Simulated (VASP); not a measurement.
Input of a VASP 6.6.1 run:

Contents of POSCAR:

```
GaN
1.0
   -3.1799996605      0.0000000000      0.0000000000
   -1.5899998302     -2.7539604900      0.0000000000
   -3.9748405756     -2.2948752764     10.3320000000
Ga N
4 4
Direct
   -0.4218447917     -0.4218447917      0.9062500000
   -0.0051947917     -0.0051947917      0.4062500000
    0.5364635417      0.5364635417      0.1562500000
    0.1198135417      0.1198135417      0.6562500000
    0.2552114583      0.2552114583      0.0937500000
   -0.1614385417     -0.1614385417      0.5937500000
    0.3802197917      0.3802197917      0.3437500000
   -0.0364302083     -0.0364302083      0.8437500000
```

INCAR.step1

```
SYSTEM = GaN
ALGO = Normal ; EDIFF = 1E-4
ENCUT = 520 ; GGA = PE
ISMEAR = 0 ; LASPH = .TRUE.
LCHARG = .FALSE. ; LREAL = .FALSE.
LWAVE = .TRUE. ; NBANDS = 46
NELM = 100 ; PREC = Accurate
SIGMA = 0.05
```

Contents of INCAR.step2:

```
SYSTEM = GaN
ALGO = Normal ; EDIFF = 1E-6
ENCUT = 520 ; ISIF = 2
ISMEAR = 0 ; ISTART = 1
LASPH = .TRUE. ; LCHARG = .FALSE.
LMIXTAU = .TRUE. ; LREAL = .FALSE.
LWAVE = .FALSE. ; METAGGA = R2SCAN
NBANDS = 46 ; NELM = 100
PREC = Accurate ; SIGMA = 0.05
```

Contents of KPOINTS:

```
k-points
0
G
  10 10 3
  0 0 0
```

Potentials or basis: VASP PAW PBE potentials, release 64 (Ga_d, N).

Launch:

```bash
$ cat potpaw_PBE.64/Ga_d/POTCAR potpaw_PBE.64/N/POTCAR > POTCAR
$ cp INCAR.step1 INCAR
$ mpirun -np 1 vasp_std > vasp.out
$ cp INCAR.step2 INCAR
$ mpirun -np 1 vasp_std > vasp.out
```

**Question.** Predict the band gap on the k mesh.

**Answer.** 1.97 eV, direct.

**Question.** Predict the largest force.

**Answer.** 1.291 eV/Å.

**Question.** What does it give for the pressure?

**Answer.** 0.9 GPa.

Stress tensor (GPa, compression positive):
```
-1.70 -2.33 -4.75
-2.33  0.99 -2.74
-4.75 -2.74  3.46
```

Caveat: the PAW data sets were made with another functional, which shifts forces and pressure a little. r2SCAN opens gaps a little over a GGA but as a rule still falls short of measured ones.

Cost: the r2SCAN single point behind this (8 atoms in its input) needed 34 min of wall time on one MPI rank of AMD EPYC 7R43 (Zen 3). The host was shared with other jobs, which can slow a run.
